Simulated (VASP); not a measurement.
Here is a VASP 6.6.1 calculation.

File INCAR:

```
SYSTEM = AlN
ALGO = Normal
EDIFF = 1E-6
ENCUT = 600
GGA = PE
GGA_COMPAT = .False.
ISIF = 2
ISMEAR = 0
LASPH = .True.
LCHARG = .False.
LREAL = .False.
LWAVE = .False.
NBANDS = 11
NELM = 120
PREC = Accurate
SIGMA = 0.05
```

The input KPOINTS:

```
k-points
0
Gamma
  10 10 10
  0 0 0
```

File POSCAR:

```
AlN
1.0
    0.0000000000      1.9232634858      2.8848952287
    1.9232634858      0.0000000000      2.8848952287
    1.9232634858      1.9232634858      0.0000000000
Al N
1 1
Direct
    0.0000000000      0.0000000000      0.0000000000
    0.7500000000      0.7500000000      0.7500000000
```

Potentials or basis: VASP PAW PBE potentials, release 64 (Al, N).

Command:

```sh
$ cat potpaw_PBE.64/Al/POTCAR potpaw_PBE.64/N/POTCAR > POTCAR
$ mpirun -np 1 vasp_std > vasp.out
```

Question: Estimate the pressure.

Answer: -4.1 GPa.

Question: What does it give for the band gap on the k mesh?

Answer: Zero (bands 4 and 5 overlap by 0.25 eV).

Stress tensor (GPa, compression positive):
```
 38.88   0.00   0.00
  0.00  38.88   0.00
  0.00   0.00 -90.12
```

Caveat: the stress differs along the axes, from -90 to 39 GPa; semilocal functionals underestimate gaps, and a narrow one can read as zero.

Timing: the PBE single point behind this (2 atoms in its input) needed 19 s (wall time) on one MPI rank of Intel Xeon 8259CL. The host was shared with other jobs.
